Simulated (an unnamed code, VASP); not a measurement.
**Li3Cl2 in VASP and in the unnamed code**

```xyz
5
Lattice="3.5540 0.0001 -0.0021 -1.7768 3.0762 -0.0091 -0.0048 -0.0289 8.8277" Properties=species:S:1:pos:R:3 pbc="T T T"
Li    0.0010    0.0007    0.0000
Li   -0.0063    2.0148    5.8289
Li    1.7780    1.0322    2.9877
Cl    0.0007    2.0548    1.5045
Cl    1.7713    0.9921    7.3117
```

Change from the starting cell: anti-A-type sesquioxide type (P-3m1, No. 164); cell x1, atoms moved at random (sigma 0.1 Å) and cell strained at random (1.5 %), then relaxed without symmetry.

Alike in both runs: functional PBE; k mesh 6 × 6 × 4; occupations gaussian, width 0.1 eV; no spin polarisation.

The unnamed code relaxed the structure, and its values are those at the end. VASP's run is a single point on that final structure, the one shown.

|  | VASP | unnamed code |
| --- | --- | --- |
| version | VASP 6.6.1 | unnamed code |
| potentials or method | VASP PAW PBE potentials, release 64 (Li_sv, Cl) | scalar-relativistic, plane waves, PAW |
| plane-wave cutoff (eV) | 520 | 420 |
| valence electrons in the cell | 23 | 23 |

```tsv
	VASP	unnamed code	unnamed code less VASP
gap on the k mesh at the Fermi level (eV)	none	none	-
rms of the force components (eV/Å)	0.005	0.005	0.0000
```

A gap of «none» marks a metal or a gap that the smearing closes.

Noted on VASP's run: the cutoff is under 1.25 times that of the potentials, so the pressure is a little rough.

Run times:

|  | VASP | unnamed code |
| --- | --- | --- |
| wall time | not given | 92 s |
| run on | 1 core | 1 thread |
| processor | Intel Xeon 8259CL | Intel Xeon Platinum 8259CL (Skylake/Cascade Lake) |
| launch command | `mpirun -np 1 vasp_std > vasp.out` | `dft run input.yaml --threads 1 --pin off --max-ram 2560MiB --backend cpu --events-out ev --progress --plain --runs-dir out` |

Each run was timed once on a shared host, so it is rough. The unnamed code's time covers its whole relaxation, of 6 steps. The unnamed code was a development build. These times show the scale of the cost.
